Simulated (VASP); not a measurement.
Write the native input for VASP 6.6.1 that does the following.

```
Task                   : single point
Functional             : LDA
Potentials or basis    : VASP PAW LDA potentials, release 64 (Cl, Te, Li_sv)
Cutoff                 : 750 eV
k mesh                 : 4 × 4 × 4
Occupations            : gaussian, width 0.05 eV
Spin                   : no spin polarisation
Dipole correction      : no
Further INCAR settings : ALGO = Normal; EDIFF = 1e-06; NBANDS = 19
```

The structure of Li3TeCl lies in POSCAR:

```
Li3TeCl
1.0
    5.4557098385      0.0000000000      0.0000000000
    0.0000000000      5.4557098385      0.0000000000
    0.0000000000      0.0000000000      5.4557098385
Cl Te Li
1 1 3
Direct
    0.0000000000      0.0000000000      0.0000000000
    0.5000000000      0.5000000000      0.5000000000
    0.5000000000      0.5000000000      0.0000000000
    0.5000000000      0.0000000000      0.5000000000
    0.0000000000      0.5000000000      0.5000000000
```

One way to write it, as run:

INCAR

```
PREC     = Accurate       # precision mode
ENCUT    = 750            # plane-wave cutoff, eV
EDIFF    = 1E-6           # SCF threshold, eV
ISMEAR   = 0              # smearing method
SIGMA    = 0.05           # smearing width, eV
LREAL    = False          # projectors in reciprocal space
LASPH    = True           # aspherical terms in the spheres
NELM     = 120            # most SCF steps
ALGO     = Normal         # electronic algorithm
ISIF     = 2              # what is computed and relaxed
LWAVE    = False          # write WAVECAR
LCHARG   = False          # write CHGCAR
NBANDS   = 19             # bands
GGA_COMPAT= False
```

KPOINTS

```
regular mesh
0
Gamma
  4 4 4
```

Potentials or basis: VASP PAW LDA potentials, release 64 (Cl, Te, Li_sv).

Command:

```sh
$ cat potpaw_LDA.64/Cl/POTCAR potpaw_LDA.64/Te/POTCAR potpaw_LDA.64/Li_sv/POTCAR > POTCAR
$ mpirun -np 1 vasp_std > vasp.out
```

It gave:

* Pressure: -3.0 GPa
* Band gap on the k mesh: 2.88 eV (least direct gap 3.01 eV)

Caveat: the cell stands under tension; spin-orbit coupling is left out, which moves the levels of the heavy elements.

It took 47 s on 1 thread of Intel Xeon 8481C (shared host), peak memory 0.29 GiB.
